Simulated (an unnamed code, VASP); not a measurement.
Two plane-wave programs on ScSbS3

```xyz
5
Lattice="3.2701 -1.8886 0.0085 3.2701 1.8886 0.0085 -0.0703 0.0000 9.8764" Properties=species:S:1:pos:R:3 pbc="T T T"
Sc    2.1212    0.0000    6.0348
Sb    4.2931    0.0000    9.7392
S     6.4771    0.0000    7.6937
S    -0.0014    0.0000    1.3878
S     4.3047    0.0000    4.8192
```

Change from the starting cell: the structure that the rattled cell fell into.

Alike in both runs: functional PBE; k mesh 8 × 8 × 4; occupations gaussian, width 0.02 eV; no spin polarisation.

The unnamed code relaxed the structure, and its values are those at the end. VASP's run is a single point on that final structure, the one shown.

```csv
,VASP,unnamed code
version,VASP 6.6.1,unnamed code
potentials or method,"VASP PAW PBE potentials, release 64 (Sc_sv, Sb, S)","scalar-relativistic, plane waves, PAW"
plane-wave cutoff (eV),520,420
valence electrons in the cell,34,44
```

```csv
,VASP,unnamed code,unnamed code less VASP
gap on the k mesh at the Fermi level (eV),0.81,0.82,+0.003
least direct gap on the mesh (eV),1.62,1.62,-0.001
pressure (GPa),0.0,0.0,+0.02
rms of the force components (eV/Å),0.015,0.001,-0.0147
```

The functional is the same, so the differences come from potentials, cutoffs and numerics. VASP's potentials hold 34 valence electrons a cell and the unnamed code's 44, so a difference there can come from the potentials and not from the codes.

Spin-orbit coupling is off throughout.

Time and hardware:

- unnamed code: 5.1 min of wall time on 1 thread of an Intel Xeon at 2.5 GHz (Skylake/Cascade Lake), started by `dft run input.yaml --threads 1 --pin off --max-ram 2560MiB --backend cpu --events-out ev --progress --plain --runs-dir out`.

Each time is that of a single run on a shared host, so it is rough. The unnamed code's time covers its whole relaxation, of 7 steps. The unnamed code was a development build.
